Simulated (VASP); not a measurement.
Write the native input for VASP 6.6.1 that does the following.

- Task: single point
- Functional: PBE
- Potentials or basis: VASP PAW PBE potentials, release 64 (Mn_pv, O)
- Cutoff: 600 eV
- k mesh: 6 × 6 × 6
- Occupations: gaussian, width 0.1 eV
- Spin: no spin polarisation
- Dipole correction: no
- Further INCAR settings: ALGO = Normal; EDIFF = 1e-06; NBANDS = 20

The structure of MnO2 lies in POSCAR:

```
MnO2
1.0
    1.4284348394      0.8247072390      4.5839315268
   -1.4284348394      0.8247072390      4.5839315268
    0.0000000000     -1.6494144781      4.5839315268
Mn O
1 2
Direct
    0.0000000000      0.0000000000      0.0000000000
    0.2643644900      0.2643644900      0.2643644900
    0.7356355100      0.7356355100      0.7356355100
```

One way to write it, as run:

INCAR

```
  PREC = Accurate
  ENCUT = 600
  EDIFF = 1E-6
  ISMEAR = 0
  SIGMA = 0.1
  LREAL = False
  LASPH = True
  NELM = 120
  ALGO = Normal
  ISIF = 2
  LWAVE = False
  LCHARG = False
  GGA = PE
  NBANDS = 20
  GGA_COMPAT = False
```

KPOINTS

```
Automatic mesh
0
Gamma
  6 6 6
```

Potentials or basis: VASP PAW PBE potentials, release 64 (Mn_pv, O).

The run is started by

```console
$ cat potpaw_PBE.64/Mn_pv/POTCAR potpaw_PBE.64/O/POTCAR > POTCAR
$ mpirun -np 1 vasp_std > vasp.out
```

Results of the run:

```yaml
Pressure: -4.2 GPa
Largest_force: 0.117 eV/Å
Band_gap_on_the_k_mesh: zero (an odd number of electrons rules out a gap without spin polarisation)
```

Caveat: the k points lie up to 0.43 Å⁻¹ apart, too coarse for converged energies and pressures of a metal; an odd number of electrons without spin polarisation forces a metal; a magnetic or distorted state may lie lower; the run has no spin polarisation; semilocal functionals often make such compounds metallic where correlation or magnetic order opens a gap, which also shifts bond lengths.

Wall time 38 s on 1 thread of AMD EPYC 9R45 96-Core Processor (Zen 5) (shared host), peak memory 0.2 GiB.
